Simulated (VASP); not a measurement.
A run of VASP 6.6.1 is set up as follows.

INCAR

```
SYSTEM = SrTiO3
ALGO = Normal
EDIFF = 1E-6
ENCUT = 600
GGA = CA
GGA_COMPAT = .FALSE.
ISIF = 2
ISMEAR = 0
LASPH = .TRUE.
LCHARG = .TRUE.
LELF = .TRUE.
LREAL = .FALSE.
LVHAR = .TRUE.
LWAVE = .FALSE.
NBANDS = 28
NELM = 120
PREC = Accurate
SIGMA = 0.1
```

KPOINTS

```
k-points
0
G
  9 9 9
  0 0 0
```

Contents of POSCAR:

```
SrTiO3
1.0
    3.9749643228      0.0000000000      0.0000000000
    0.0000000000      3.9749643228      0.0000000000
    0.0000000000      0.0000000000      3.7906243193
Sr Ti O
1 1 3
Direct
    0.0000000000      0.0000000000      0.0000000000
    0.5000000000      0.5000000000      0.5000000000
    0.0000000000      0.5000000000      0.5000000000
    0.5000000000      0.0000000000      0.5000000000
    0.5000000000      0.5000000000      0.0000000000
```

Potentials or basis: VASP PAW LDA potentials, release 64 (Sr_sv, Ti_sv, O).

Run with:

```console
$ cat potpaw_LDA.64/Sr_sv/POTCAR potpaw_LDA.64/Ti_sv/POTCAR potpaw_LDA.64/O/POTCAR > POTCAR
$ mpirun -np 1 vasp_std > vasp.out
```

Task: What does it give for the pressure?

Result: -6.8 GPa.

Task: What does it give for the band gap on the k mesh?

Result: 1.72 eV (least direct gap 2.01 eV).

Stress tensor (GPa, compression positive):
```
-10.76   0.00   0.00
  0.00 -10.76   0.00
  0.00   0.00   0.98
```

Caveat: the stress differs along the axes, from -11 to 1 GPa. A k mesh can miss the band edges.

Time and hardware: the LDA single point behind this (5 atoms in its input) took 1.9 min (wall time) on one MPI rank of Intel Xeon (Emerald Rapids). The host was shared with other jobs, which can slow a run.
